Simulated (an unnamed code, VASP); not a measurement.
**Hg in VASP and in the unnamed code**

Contents of INCAR:

```
SYSTEM = Hg
PREC = Accurate
ENCUT = 520
EDIFF = 1E-6
ISMEAR = 0
SIGMA = 0.15
LREAL = .False.
LASPH = .True.
NELM = 60
ALGO = Fast
ISIF = 2
LWAVE = .False.
LCHARG = .False.
GGA = PE
IVDW = 12
NBANDS = 19
```

Contents of KPOINTS:

```
regular mesh
0
Gamma
  24 24 12
  0 0 0
```

POSCAR

```
Hg
1.0
    3.1455379004      0.0000000000      0.0000000000
   -1.5727689502      2.7241157304      0.0000000000
    0.0000000000      0.0000000000      5.9917164470
Hg
2
Direct
    0.6666666667      0.3333333333      0.7500000000
    0.3333333333      0.6666666667      0.2500000000
```

Input for the unnamed code:

```yaml
crystal:
  lattice:
    - [3.1455379004, 0.0, 0.0]
    - [-1.5727689502, 2.7241157304, 0.0]
    - [0.0, 0.0, 5.991716447]
  atoms:
    - { symbol: Hg, position: [0.6666666667, 0.3333333333, 0.75] }
    - { symbol: Hg, position: [0.3333333333, 0.6666666667, 0.25] }
basis:
  ecutwfc: 420
kpoints:
  mp_grid: { grid: [24, 24, 12] }
hamiltonian:
  xc: pbe
  dispersion: d3bj
scf:
  occupations: { method: gaussian, width: 0.15 }
output:
  forces: true
  stress: true
  eigenvalues: true
```

Alike in both runs: task single point; functional PBE; dispersion D3(BJ); k mesh 24 × 24 × 12; occupations gaussian, width 0.15 eV; no spin polarisation.

```csv
,VASP,unnamed code
version,VASP 6.6.1,unnamed code
potentials or method,"VASP PAW PBE potentials, release 64 (Hg)","scalar-relativistic, plane waves, PAW"
plane-wave cutoff (eV),520,420
valence electrons in the cell,24,40
```

|  | VASP | unnamed code | unnamed code less VASP |
| --- | --- | --- | --- |
| gap on the k mesh at the Fermi level (eV) | none | none | - |
| pressure (GPa) | 0.1 | -0.2 | -0.26 |
| traceless stress, the component that is largest in VASP (GPa) | -1.82 | -1.68 | +0.142 |

A gap of «none» marks a metal or a gap that the smearing closes. VASP's potentials hold 24 valence electrons a cell and the unnamed code's 40, so a difference there can come from the potentials and not from the codes.

Neither program's run includes spin-orbit coupling.

Run times:

|  | VASP | unnamed code |
| --- | --- | --- |
| wall time | not given | 23 s |
| run on | 1 core | 1 thread |
| processor | Intel Xeon Platinum 8259CL (Skylake/Cascade Lake) | Arm Neoverse V1 |
| launch command | `mpirun -np 1 vasp_std > vasp.out` | `dft run input.yaml --threads 1 --pin off --max-ram 2560MiB --backend cpu --events-out ev --progress --plain --runs-dir out` |

Each run was timed once on a host shared with other jobs, which can slow it. A time includes anything else that the run computed. The unnamed code was a development build.
